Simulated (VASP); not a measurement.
# Mn3O4 (I4_1/amd) in VASP: single point with LDA+U

Aim: the single point of Mn3O4 with LDA+U.

All numbers are computed with VASP 6.6.1; they aren't measurements. Logs are shortened: lines on timing, memory, paths and dates and some standing lists are left out, and cuts for length are marked.

### Step 1. The cell of the first run

It takes space group I4_1/amd (No. 141, tetragonal). The conventional cell has a = 5.759 Å, b = 5.759 Å, c = 9.460 Å, α = 90.00°, β = 90.00°, γ = 90.00°. Within 2.7 Å of Mn (site symmetry -4m2) lie 4 O at 2.05 Å. Within 2.5 Å of Mn (site symmetry 2/m) lie 6 O at 1.92 to 2.29 Å. O (site symmetry m) has 4 Mn at 1.92 to 2.29 Å and 1 O at 2.53 Å within 2.6 Å.

### Step 2. Single point, LDA+U

Contents of INCAR:

```
  PREC = Accurate
  ENCUT = 520
  EDIFF = 1E-6
  ISMEAR = -1
  SIGMA = 0.02
  LREAL = False
  LASPH = True
  NELM = 150
  ALGO = Normal
  ISIF = 2
  LWAVE = False
  LCHARG = False
  LMAXMIX = 4
  LDAU = True
  LDAUTYPE = 2
  LDAUL = 2 -1
  LDAUU = 3.9 0
  LDAUJ = 0 0
  LDAUPRINT = 1
  NBANDS = 76
  ISYM = 0
```

Contents of KPOINTS:

```
Automatic mesh
0
Gamma
  3 3 4
```

Contents of POSCAR:

```
Mn3O4
1.0
   -2.8795000000      2.8795000000      4.7300000000
    2.8795000000     -2.8795000000      4.7300000000
    2.8795000000      2.8795000000     -4.7300000000
Mn O
6 8
Direct
    0.0000000000      0.0000000000      0.0000000000
    0.7500000000      0.2500000000      0.5000000000
    0.8750000000      0.6250000000      0.2500000000
    0.3750000000      0.6250000000      0.2500000000
    0.3750000000      0.6250000000      0.7500000000
    0.3750000000      0.1250000000      0.7500000000
    0.6040000000      0.3840000000      0.2200000000
    0.1340000000      0.4140000000      0.2800000000
    0.1640000000      0.3840000000      0.7800000000
    0.1340000000      0.8540000000      0.7200000000
    0.1460000000      0.8660000000      0.2800000000
    0.6160000000      0.3960000000      0.7800000000
    0.5860000000      0.8660000000      0.7200000000
    0.6160000000      0.8360000000      0.2200000000
```

Potentials or basis: VASP PAW LDA potentials, release 64 (Mn_pv, O).

The run is started by

```bash
$ cat potpaw_LDA.64/Mn_pv/POTCAR potpaw_LDA.64/O/POTCAR > POTCAR
$ mpirun -np 1 vasp_std > vasp.out
```

OUTCAR:

```text
PREC = Accurate
   ENCUT = 520
   EDIFF = 1E-6
   ISMEAR = -1
   LREAL = False
   LASPH = True
   NELM = 150
   ISIF = 2
   ISYM = 0

 ion  position               nearest neighbor table
   1  0.000  0.000  0.000-   8 2.05  13 2.05  11 2.05  10 2.05
   2  0.750  0.250  0.500-   9 2.05  14 2.05  12 2.05   7 2.05
   3  0.875  0.625  0.250-   8 1.92  10 1.92  12 1.92  14 1.92   7 2.29  11 2.29   5 2.88   5 2.88
                             6 3.12   4 3.12   4 3.12   6 3.12
   4  0.375  0.625  0.250-   7 1.92   9 1.92  11 1.92  13 1.92   8 2.29  14 2.29   6 2.88   6 2.88
                             3 3.12   5 3.12   5 3.12   3 3.12
   5  0.375  0.625  0.750-   8 1.92  10 1.92  12 1.92  14 1.92  13 2.29   9 2.29   3 2.88   3 2.88
                             6 3.12   4 3.12   6 3.12   4 3.12
   6  0.375  0.125  0.750-   7 1.92   9 1.92  11 1.92  13 1.92  12 2.29  10 2.29   4 2.88   4 2.88
                             5 3.12   5 3.12   3 3.12   3 3.12
   7  0.604  0.384  0.220-   4 1.92   6 1.92   2 2.05   3 2.29
   8  0.134  0.414  0.280-   3 1.92   5 1.92   1 2.05   4 2.29
   9  0.164  0.384  0.780-   4 1.92   6 1.92   2 2.05   5 2.29
  10  0.134  0.854  0.720-   3 1.92   5 1.92   1 2.05   6 2.29
  11  0.146  0.866  0.280-   4 1.92   6 1.92   1 2.05   3 2.29
  12  0.616  0.396  0.780-   3 1.92   5 1.92   2 2.05   6 2.29
  13  0.586  0.866  0.720-   4 1.92   6 1.92   1 2.05   5 2.29
  14  0.616  0.836  0.220-   3 1.92   5 1.92   2 2.05   4 2.29

IMPORTANT INFORMATION: All symmetrisations will be switched off!
NOSYMM: (Re-)initialisation of all symmetry stuff for point group C_1.

----------------------------------------------------------------------------------------

                                     Primitive cell

  volume of cell :     156.8756

  direct lattice vectors                    reciprocal lattice vectors
    -2.879500000  2.879500000  4.730000000     0.000000000  0.173641257  0.105708245
     2.879500000 -2.879500000  4.730000000     0.173641257  0.000000000  0.105708245
     2.879500000  2.879500000 -4.730000000     0.173641257  0.173641257  0.000000000

  length of vectors
     6.241469418  6.241469418  6.241469418     0.203286791  0.203286791  0.245565821

  position of ions in fractional coordinates (direct lattice)
     0.000000000  0.000000000  0.000000000
     0.750000000  0.250000000  0.500000000
     0.875000000  0.625000000  0.250000000
     0.375000000  0.625000000  0.250000000
     0.375000000  0.625000000  0.750000000
     0.375000000  0.125000000  0.750000000
     0.604000000  0.384000000  0.220000000
     0.134000000  0.414000000  0.280000000
     0.164000000  0.384000000  0.780000000
     0.134000000  0.854000000  0.720000000
     0.146000000  0.866000000  0.280000000
     0.616000000  0.396000000  0.780000000
     0.586000000  0.866000000  0.720000000
     0.616000000  0.836000000  0.220000000

  ion indices of the primitive-cell ions
   primitive index   ion index
                 1           1
                 2           2
                 3           3
                 4           4
                 5           5
                 6           6
                 7           7
                 8           8
                 9           9
                10          10
                11          11
                12          12
                13          13
                14          14

----------------------------------------------------------------------------------------

 KPOINTS: Automatic mesh

Automatic generation of k-mesh.
 Grid dimensions read from file:
 generate k-points for:    3    3    4

 Generating k-lattice:

  Cartesian coordinates                     Fractional coordinates (reciprocal lattice)
     0.000000000  0.057880419  0.035236082     0.333333333  0.000000000 -0.000000000
     0.057880419  0.000000000  0.035236082     0.000000000  0.333333333 -0.000000000
[... 70 lines left out ...]
   LSORBIT =      F    spin-orbit coupling
   LASPH  =      T    aspherical Exc in radial PAW
   ENCUT  =  520.0 eV  38.22 Ry    6.18 a.u.  11.60 11.60 11.60*2*pi/ulx,y,z
   NELM   =    150;   NELMIN=  2; NELMDL= -5     # of ELM steps
   EDIFF  = 0.1E-05   stopping-criterion for ELM
   LREAL  =      F    real-space projection
   EDIFFG = 0.1E-04   stopping-criterion for IOM
   NSW    =      0    number of steps for IOM
   IBRION =     -1    ionic relax: 0-MD 1-quasi-New 2-CG
   NFREE  =      0    steps in history (QN), initial steepest desc. (CG)
   ISIF   =      2    stress and relaxation
   ISYM   =      0    0-nonsym 1-usesym 2-fastsym
   POTIM  = 0.5000    time-step for ionic-motion
   TEBEG  =    0.0;   TEEND  =   0.0 temperature during run
   PSTRESS=    0.0 pullay stress
   NELECT =     126.0000    total number of electrons
   NUPDOWN=      -1.0000    fix difference up-down
   EMIN   =  10.00;   EMAX   =-10.00  energy-range for DOS
   EFERMI =   0.00;   METHOD = LEGACY
   ISMEAR =    -1;   SIGMA  =   0.02  broadening in eV -4-tet -1-fermi 0-gaus
   EFERMI_NEDOS =   21; number of points for ismear=-14 and -15
   IALGO  =     38    algorithm
   IMIX   =      4    mixing-type and parameters
     AMIX     =   0.40;   BMIX     =  1.00
     AMIX_MAG =   1.60;   BMIX_MAG =  1.00
  volume/ion in A,a.u.               =      11.21        75.62
  Fermi-wavevector in a.u.,A,eV,Ry     =   1.521761  2.875712 31.507799  2.315758
  Thomas-Fermi vector in A             =   2.630433
   LORBIT       =      0    0 simple, 1 ext, 2 COOP (PROOUT), +10 PAW based schemes
 LDA+U is selected, type is set to LDAUTYPE =  2
   angular momentum for each species LDAUL =     2   -1
   U (eV)           for each species LDAUU =   3.9  0.0
   J (eV)           for each species LDAUJ =   0.0  0.0
   GGA     = CA    functional components
   LHFCALC =     F    Hartree Fock is set to
   AEXX    =    0.0000 exact exchange contribution
   IVDW    =     0    specifies the selected vdW correction
   LEPSILON=     F    determine dielectric tensor
   LRPA    =     F    only Hartree local field effects (RPA)
 non-spin polarized calculation
  energy-cutoff  :      520.00
  volume of cell :      156.88
 maximum number of plane-waves:      4237
 NGX is ok and might be reduce to    48
   NGX = 23   NGY = 23   NGZ = 23

atom =   1  type =  1  l = 2

 onsite density matrix

spin component  1
[... 182 lines left out ...]
  o =  0.1509  v =  0.0021 -0.0003  0.8822  0.3692 -0.2923  0.0000  0.0000  0.0000  0.0000  0.0000      0.0000  0.0000  0.0000  0.0000  0.0000  0.0000  0.0000  0.0000  0.0000  0.0000
  o =  0.1509  v =  0.0000  0.0000  0.0000  0.0000  0.0000  0.0021 -0.0003  0.8822  0.3692 -0.2923      0.0000  0.0000  0.0000  0.0000  0.0000  0.0000  0.0000  0.0000  0.0000  0.0000
  o =  0.2963  v =  0.0000  0.0000  0.0000  0.0000  0.0000 -0.0596 -0.0042  0.4377 -0.4166  0.7946      0.0000  0.0000  0.0000  0.0000  0.0000  0.0000  0.0000  0.0000  0.0000  0.0000
  o =  0.2963  v = -0.0596 -0.0042  0.4377 -0.4166  0.7946  0.0000  0.0000  0.0000  0.0000  0.0000      0.0000  0.0000  0.0000  0.0000  0.0000  0.0000  0.0000  0.0000  0.0000  0.0000
  o =  0.3061  v =  0.0000  0.0000  0.0000  0.0000  0.0000  0.9902  0.1263  0.0243 -0.0252  0.0484      0.0000  0.0000  0.0000  0.0000  0.0000  0.0000  0.0000  0.0000  0.0000  0.0000
  o =  0.3061  v =  0.9902  0.1263  0.0243 -0.0252  0.0484  0.0000  0.0000  0.0000  0.0000  0.0000      0.0000  0.0000  0.0000  0.0000  0.0000  0.0000  0.0000  0.0000  0.0000  0.0000
  o =  0.8834  v =  0.0003  0.0014  0.1719 -0.8304 -0.5300  0.0000  0.0000  0.0000  0.0000  0.0000      0.0000  0.0000  0.0000  0.0000  0.0000  0.0000  0.0000  0.0000  0.0000  0.0000
  o =  0.8834  v =  0.0000  0.0000  0.0000  0.0000  0.0000  0.0003  0.0014  0.1719 -0.8304 -0.5300      0.0000  0.0000  0.0000  0.0000  0.0000  0.0000  0.0000  0.0000  0.0000  0.0000
  o =  0.9113  v =  0.0000  0.0000  0.0000  0.0000  0.0000 -0.1264  0.9920 -0.0013  0.0027 -0.0021      0.0000  0.0000  0.0000  0.0000  0.0000  0.0000  0.0000  0.0000  0.0000  0.0000
  o =  0.9113  v = -0.1264  0.9920 -0.0013  0.0027 -0.0021  0.0000  0.0000  0.0000  0.0000  0.0000      0.0000  0.0000  0.0000  0.0000  0.0000  0.0000  0.0000  0.0000  0.0000  0.0000

 number of electron     125.9999952 magnetization

 Free energy of the ion-electron system (eV)
  ---------------------------------------------------
  ext. energy  EPLUGINS =         0.00000000
  ---------------------------------------------------
  free energy    TOTEN  =       -96.42994473 eV

  energy without entropy =      -96.41825070  energy(sigma->0) =      -96.42409772

 E-fermi :   5.4898     XC(G=0): -11.8428

 val. band max:        5.4728918988   @ k =  -0.0000   0.3333   0.2500
 cond. band min:       5.5071375892   @ k =   0.3333   0.3333   0.0000
 fundamental gap:      0.0342456904
 Fermi energy:         5.4897577430

 k-point     1 :       0.0000    0.0000    0.0000
  band No.  band energies     occupation
      1     -43.2337      2.00000
      2     -43.2302      2.00000
      3     -43.1212      2.00000
      4     -43.1208      2.00000
      5     -43.1071      2.00000
      6     -43.1042      2.00000
[... 1471 lines left out ...]
     74       7.3162      0.00000
     75       7.5260      0.00000
 [bands above 75 left out]

------------------------ aborting loop because EDIFF is reached ----------------------------------------

  FORCE on cell =-STRESS in cart. coord.  units (eV):
  Direction    XX          YY          ZZ          XY          YZ          ZX
  --------------------------------------------------------------------------------------
  -------------------------------------------------------------------------------------
  Total      -16.4855046    -16.4851584    -36.5257426     -0.0304287      0.0355950      0.0407805
  in kB     -168.3672155   -168.3636799   -373.0390869     -0.3107701      0.3635338      0.4164931
  external PRESSURE =    -236.5899941 kB  Pullay stress =       0.0000000 kB

 VOLUME and BASIS-vectors are now :
 -----------------------------------------------------------------------------
  energy-cutoff  :      520.00
  volume of cell :      156.88
      direct lattice vectors                 reciprocal lattice vectors
    -2.879500000  2.879500000  4.730000000     0.000000000  0.173641257  0.105708245
     2.879500000 -2.879500000  4.730000000     0.173641257  0.000000000  0.105708245
     2.879500000  2.879500000 -4.730000000     0.173641257  0.173641257  0.000000000

 POSITION                                       TOTAL-FORCE (eV/Angst)
 -----------------------------------------------------------------------------------
      0.00000      0.00000      0.00000         0.004062     -0.004174     -0.000052
      0.00000      2.87950      2.36500        -0.004035      0.004209      0.000051
      0.00000      1.43975      5.91250        -0.000006     -0.000005     -0.000008
      1.43975      0.00000      3.54750        -0.000019      0.000002      0.000011
      2.87950      1.43975      1.18250         0.000005     -0.000086      0.000007
      1.43975      2.87950     -1.18250         0.000022      0.000008      0.000004
      0.00000      1.26698      3.63264         0.002228      1.936618     -0.080116
      1.61252     -0.00000      1.26764        -1.934481      0.006341     -0.084674
      2.87950      1.61252     -1.09736         0.005686     -1.935031     -0.084037
      4.14648     -0.00000      1.26764         1.936851      0.002716     -0.079738
      2.87950     -1.26698      3.46236        -0.002222     -1.936602      0.080127
      1.61252      2.87950      1.09736        -1.936861     -0.002711      0.079791
      2.87950      1.26698      3.46236        -0.005684      1.935052      0.084023
      1.26698      0.00000      5.82736         1.934454     -0.006337      0.084611
 -----------------------------------------------------------------------------------
    total drift:                               -0.000073     -0.000116      0.000047

  FREE ENERGIE OF THE ION-ELECTRON SYSTEM (eV)
  ---------------------------------------------------
  free  energy   TOTEN  =       -96.4299447347 eV

  energy  without entropy=      -96.4182507032  energy(sigma->0) =      -96.42409772
```

Wall time 29 min (1 thread of Intel Xeon 8259CL, shared host); peak memory 0.35 GiB.

Results:

- Free energy: -96.4299 eV
- Pressure: -23.7 GPa
- Largest force: 1.939 eV/Å
- Band gap on the k mesh: zero (bands 63 and 64 overlap by 0.20 eV)

Forces on the atoms (eV/Å):
```
Mn   0.004 -0.004  0.000
Mn  -0.004  0.004  0.000
Mn   0.000  0.000  0.000
Mn   0.000  0.000  0.000
Mn   0.000  0.000  0.000
Mn   0.000  0.000  0.000
O    0.002  1.937 -0.080
O   -1.934  0.006 -0.085
O    0.006 -1.935 -0.084
O    1.937  0.003 -0.080
O   -0.002 -1.937  0.080
O   -1.937 -0.003  0.080
O   -0.006  1.935  0.084
O    1.934 -0.006  0.085
```

Stress tensor (GPa, compression positive):
```
-16.84  -0.03   0.04
 -0.03 -16.84   0.04
  0.04   0.04 -37.30
```

Eigenvalues of the final occupation matrices:
```
    site  spin  trace               eigenvalues
site 1 d     1   2.50  0.20 0.20 0.25 0.92 0.93
site 1 d     2   2.50  0.20 0.20 0.25 0.92 0.93
site 2 d     1   2.50  0.20 0.20 0.25 0.92 0.93
site 2 d     2   2.50  0.20 0.20 0.25 0.92 0.93
site 3 d     1   2.55  0.15 0.30 0.31 0.88 0.91
site 3 d     2   2.55  0.15 0.30 0.31 0.88 0.91
site 4 d     1   2.55  0.15 0.30 0.31 0.88 0.91
site 4 d     2   2.55  0.15 0.30 0.31 0.88 0.91
site 5 d     1   2.55  0.15 0.30 0.31 0.88 0.91
site 5 d     2   2.55  0.15 0.30 0.31 0.88 0.91
site 6 d     1   2.55  0.15 0.30 0.31 0.88 0.91
site 6 d     2   2.55  0.15 0.30 0.31 0.88 0.91
```

Caveat: the k points lie up to 0.39 Å⁻¹ apart; the run has no spin polarisation; U without spin polarisation on a metal has little footing; forces of over 1 eV/Å act on the atoms, so gaps and moduli don't describe the material at rest. Spin polarisation is off, so any magnetic state and its effect on volume and gap are missing.

The gap in the log of VASP goes by the Fermi energy; the results here count the filled bands.